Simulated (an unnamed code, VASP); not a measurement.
**Cd4SeS3: VASP beside the unnamed code**

```
Cd Se S
1.0
     4.23973    0.00000    0.00000
     0.00000    4.23973    0.00000
     0.00000    0.00000   11.97736
Cd Se S
4 1 3
Direct
  0.50000 0.00000 0.86561
  0.50000 0.00000 0.37835
  0.00000 0.50000 0.62165
  0.00000 0.50000 0.13439
  0.00000 0.00000 0.00000
  0.50000 0.50000 0.74352
  0.50000 0.50000 0.25648
  0.00000 0.00000 0.50000
```

Alike in both runs: task single point; functional r2SCAN; k mesh 6 × 6 × 4; occupations gaussian, width 0.02 eV; no spin polarisation.

|  | VASP | unnamed code |
| --- | --- | --- |
| version | VASP 6.6.1 | unnamed code |
| potentials or method | VASP PAW PBE potentials, release 64 (Cd, Se, S) | scalar-relativistic, plane waves, PAW |
| plane-wave cutoff (eV) | 550 | 500 |
| valence electrons in the cell | 72 | 114 |

|  | VASP | unnamed code | unnamed code less VASP |
| --- | --- | --- | --- |
| gap on the k mesh at the Fermi level (eV) | 1.28 | 1.29 | +0.007 |
| least direct gap on the mesh (eV) | 1.28 | 1.29 | +0.007 |
| pressure (GPa) | -1.2 | -1.4 | -0.24 |
| rms of the force components (eV/Å) | 0.005 | 0.004 | -0.0008 |

VASP's potentials were made for PBE, not for r2SCAN. Atom by atom the forces differ by 0.001 eV/Å (rms over components). VASP's potentials hold 72 valence electrons a cell and the unnamed code's 114, so a difference there can come from the potentials and not from the codes.

How long it took:

|  | VASP | unnamed code |
| --- | --- | --- |
| wall time | not given | 31 s |
| run on | 1 core | 1 thread |
| processor | Intel Xeon 8259CL | Intel Xeon 6975P-C (Granite Rapids) |
| launch command | `mpirun -np 1 vasp_std > vasp.out` | `dft run input.yaml --threads 1 --pin off --max-ram 2560MiB --backend cpu --events-out ev --progress --plain --runs-dir out` |

Each run was timed once on a shared host, so it is rough. A run may also have computed things that aren't shown. The unnamed code was a development build. These times show the scale of the cost.
